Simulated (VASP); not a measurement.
Write the native input for VASP 6.6.1 that does the following.

```yaml
Task: single point
Functional: r2SCAN
Potentials_or_basis: VASP PAW PBE potentials, release 64 (P, In_d, Bi_d)
Cutoff: 550 eV
k_mesh: 4 × 4 × 4
Occupations: fermi-dirac, width 0.02 eV
Spin: no spin polarisation
Dipole_correction: no
Further_INCAR_settings: ALGO = Normal; EDIFF = 1e-06; NBANDS = 61
```

Crystal: In4Bi3P.

```
P In Bi
1.0
    -3.26990    3.26990    6.51927
     3.26990   -3.26990    6.51927
     3.26990    3.26990   -6.51927
P In Bi
1 4 3
Direct
  0.00000 0.00000 0.00000
  0.65548 0.65548 0.54476
  0.88928 0.34452 0.00000
  0.11072 0.11072 0.45524
  0.34452 0.88928 0.00000
  0.25000 0.75000 0.50000
  0.50000 0.50000 0.00000
  0.75000 0.25000 0.50000
```

These files were run (other wordings do the same):

POSCAR

```
In4Bi3P
1.0
   -3.2699003629      3.2699003629      6.5192740095
    3.2699003629     -3.2699003629      6.5192740095
    3.2699003629      3.2699003629     -6.5192740095
P In Bi
1 4 3
Direct
    0.0000000000      0.0000000000      0.0000000000
    0.6554821475      0.6554821475      0.5447588137
    0.8892766662      0.3445178525      0.0000000000
    0.1107233338      0.1107233338      0.4552411863
    0.3445178525      0.8892766662      0.0000000000
    0.2500000000      0.7500000000      0.5000000000
    0.5000000000      0.5000000000      0.0000000000
    0.7500000000      0.2500000000      0.5000000000
```

INCAR.step1

```
SYSTEM = In4Bi3P
PREC = Accurate
ENCUT = 550
ISMEAR = -1
SIGMA = 0.02
LREAL = .FALSE.
LASPH = .TRUE.
NELM = 120
NBANDS = 61
GGA = PE
ALGO = Normal
EDIFF = 1E-5
LWAVE = .TRUE.
LCHARG = .FALSE.
GGA_COMPAT = .FALSE.
```

INCAR.step2

```
SYSTEM = In4Bi3P
PREC = Accurate
ENCUT = 550
EDIFF = 1E-6
ISMEAR = -1
SIGMA = 0.02
LREAL = .FALSE.
LASPH = .TRUE.
NELM = 120
ALGO = Normal
ISIF = 2
LWAVE = .FALSE.
LCHARG = .FALSE.
METAGGA = R2SCAN
LMIXTAU = .TRUE.
NBANDS = 61
ISTART = 1
GGA_COMPAT = .FALSE.
```

KPOINTS

```
Automatic mesh
0
G
  4 4 4
  0 0 0
```

Potentials or basis: VASP PAW PBE potentials, release 64 (P, In_d, Bi_d).

Launch:

```bash
$ cat potpaw_PBE.64/P/POTCAR potpaw_PBE.64/In_d/POTCAR potpaw_PBE.64/Bi_d/POTCAR > POTCAR
$ cp INCAR.step1 INCAR
$ mpirun -np 1 vasp_std > vasp.out
$ cp INCAR.step2 INCAR
$ mpirun -np 1 vasp_std > vasp.out
```

It gave:

```
Pressure               : 0.0 GPa
Largest force          : 0.005 eV/Å
Band gap on the k mesh : 0.02 eV
```

Caveat: the smearing spreads over this small gap; the PAW data sets were made with another functional, which shifts forces and pressure a little; spin-orbit coupling is left out, which moves the levels of the heavy elements.

It took 23 min on 1 thread of Oxide Virtual Turin-like Processor, on a shared host, peak memory 0.7 GiB.
